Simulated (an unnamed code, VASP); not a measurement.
**Two plane-wave programs on CsPbCl3**

POSCAR

```
CsPbCl3
1.0
    5.6758069162      0.0000000000      0.0000000000
    0.0000000000      5.6758069162      0.0000000000
    0.0000000000      0.0000000000      5.4487746395
Cs Pb Cl
1 1 3
Direct
    0.0000000000      0.0000000000      0.0000000000
    0.5000000000      0.5000000000      0.5000000000
    0.0000000000      0.5000000000      0.5000000000
    0.5000000000      0.0000000000      0.5000000000
    0.5000000000      0.5000000000      0.0000000000
```

File INCAR.step1:

```
SYSTEM = CsPbCl3
ALGO = Normal
EDIFF = 1E-4
ENCUT = 520
GGA = PE
ISMEAR = 0
LASPH = .True.
LCHARG = .False.
LREAL = .False.
LWAVE = .True.
NBANDS = 30
NELM = 80
PREC = Accurate
SIGMA = 0.02
```

File INCAR.step2:

```
SYSTEM = CsPbCl3
ALGO = Normal
EDIFF = 1E-6
ENCUT = 520
ISIF = 2
ISMEAR = 0
ISTART = 1
LASPH = .True.
LCHARG = .False.
LMIXTAU = .True.
LREAL = .False.
LWAVE = .False.
METAGGA = R2SCAN
NBANDS = 30
NELM = 80
PREC = Accurate
SIGMA = 0.02
```

The input KPOINTS:

```
k-points
0
Gamma
  6 6 6
  0 0 0
```

Input for the unnamed code:

```yaml
crystal:
  lattice:
    - [5.6758069162, 0.0, 0.0]
    - [0.0, 5.6758069162, 0.0]
    - [0.0, 0.0, 5.4487746395]
  atoms:
    - { symbol: Cs, position: [0.0, 0.0, 0.0] }
    - { symbol: Pb, position: [0.5, 0.5, 0.5] }
    - { symbol: Cl, position: [0.0, 0.5, 0.5] }
    - { symbol: Cl, position: [0.5, 0.0, 0.5] }
    - { symbol: Cl, position: [0.5, 0.5, 0.0] }
basis:
  ecutwfc: 500
kpoints:
  mp_grid: { grid: [6, 6, 6] }
  band_path: { path: [VBM, CBM], npoints: 2 }
hamiltonian:
  xc: r2scan
scf:
  occupations: { method: gaussian, width: 0.02 }
output:
  forces: true
  stress: true
  eigenvalues: true
checkpoint:
  read: start.run
  write: ck
  compress: false
  write_wavefunctions: false
  write_every: 100000
```

Alike in both runs: task single point; functional r2SCAN; k mesh 6 × 6 × 6; occupations gaussian, width 0.02 eV; no spin polarisation.

|  | VASP | unnamed code |
| --- | --- | --- |
| version | VASP 6.6.1 | unnamed code |
| potentials or method | VASP PAW PBE potentials, release 64 (Cs_sv, Pb_d, Cl) | scalar-relativistic, plane waves, PAW |
| plane-wave cutoff (eV) | 520 | 500 |
| valence electrons in the cell | 44 | 44 |

```tsv
	VASP	unnamed code	unnamed code less VASP
gap on the k mesh at the Fermi level (eV)	2.15	2.14	-0.016
least direct gap on the mesh (eV)	2.15	2.14	-0.016
pressure (GPa)	1.2	1.2	+0.03
traceless stress, the component that is largest in VASP (GPa)	1.70	1.70	-0.006
```

VASP's potentials were made for PBE, not for r2SCAN.

Neither program's run includes spin-orbit coupling.

Time and hardware:

|  | unnamed code | VASP |
| --- | --- | --- |
| wall time | 56 s | not given |
| run on | 1 thread | 1 core |
| processor | Arm Neoverse V1 | Intel Xeon Platinum 8488C (Sapphire Rapids) |
| launch command | `dft run input.yaml --threads 1 --pin off --max-ram 2560MiB --backend cpu --events-out ev --progress --plain --runs-dir out` | `mpirun -np 1 vasp_std > vasp.out` |

Each time is that of a single run on a host shared with other jobs, which can slow it. A time includes anything else that the run computed. The unnamed code was a development build.
